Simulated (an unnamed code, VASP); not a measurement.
# One calculation of MoS2, two programs

```
CELL_PARAMETERS angstrom
3.24884 0.00000 0.00000
-1.62442 2.81358 0.00000
0.00000 0.00000 6.35428
ATOMIC_POSITIONS crystal
Mo 0.00000 0.00000 0.50000
S 0.66667 0.33333 0.74468
S 0.33333 0.66667 0.25532
```

Alike in both runs: task single point; functional r2SCAN; k mesh 9 × 9 × 4; occupations fermi-dirac, width 0.05 eV; no spin polarisation.

```csv
,VASP,unnamed code
version,VASP 6.6.1,unnamed code
potentials or method,"VASP PAW PBE potentials, release 64 (Mo_sv, S)",unnamed-code PAW
plane-wave cutoff (eV),520,500
valence electrons in the cell,26,26
```

The unnamed code gave:

* gap on the k mesh at the Fermi level (eV): none
* pressure (GPa): -2.6
* traceless stress, the component that is largest in VASP (GPa): 0.20
* rms of the force components (eV/Å): 0.109

Q: Which values does VASP return?

A: gap on the k mesh at the Fermi level (eV): none; pressure (GPa): -2.6; traceless stress, the component that is largest in VASP (GPa): 0.19; rms of the force components (eV/Å): 0.106.

VASP's potentials were made for PBE, not for r2SCAN. Atom by atom the forces differ by 0.003 eV/Å (rms over components). A gap of «none» marks a metal or a gap that the smearing closes.

Time and hardware:

- unnamed code: 1.7 s of wall time on 2 threads of an Intel Xeon 6975P-C (Granite Rapids), started by `dft run input.yaml --threads 2 --pin off --max-ram 5632MiB --backend cpu --events-out ev --progress --plain --runs-dir out`.

Each time is that of a single run on a shared host, so it is rough. A time includes anything else that the run computed. The unnamed code was a development build.
